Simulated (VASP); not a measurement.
TiB:

```xyz
2
Lattice="0.0000 2.0800 2.1010 2.0800 0.0000 2.1010 2.0800 2.0800 0.0000" Properties=species:S:1:pos:R:3 pbc="T T T"
Ti    3.1200    3.1200    3.1515
B     0.0000    0.0000    0.0000
```

This cell differs from its parent crystal: equal xx and yy strain of -1 %.

Base run:

* Program: VASP 6.6.1
* Functional: LDA
* Potentials or basis: VASP PAW LDA potentials, release 64 (Ti_sv, B)
* Cutoff: 500 eV
* k mesh: 13 × 13 × 13
* Occupations: fermi-dirac, width 0.05 eV
* Spin: no spin polarisation

Its results: band gap on the k mesh zero (an odd number of electrons rules out a gap without spin polarisation); pressure 114.0 GPa.

Problem. The run is repeated on the same cell with these changes: cutoff from 500 eV to 420 eV; further incar settings from ALGO = Normal; EDIFF = 1e-06; NBANDS = 14 to ALGO = Normal; EDIFF = 1e-08; NBANDS = 14. What comes out?

Solution. Band gap on the k mesh zero (an odd number of electrons rules out a gap without spin polarisation); pressure 113.2 GPa.

Caveats: the cell stands under pressure; an odd number of electrons without spin polarisation forces a metal; a magnetic or distorted state may lie lower.

Of two timed runs behind this (inputs of 2 atoms), the shorter needed 32 s of wall time and the longer 47 s, on one MPI rank of Intel Xeon (Emerald Rapids) or Intel Xeon 8481C. Among them: LDA single point, 32 s. Launch command: `mpirun -np 1 vasp_std > vasp.out`. The hosts were shared with other jobs.
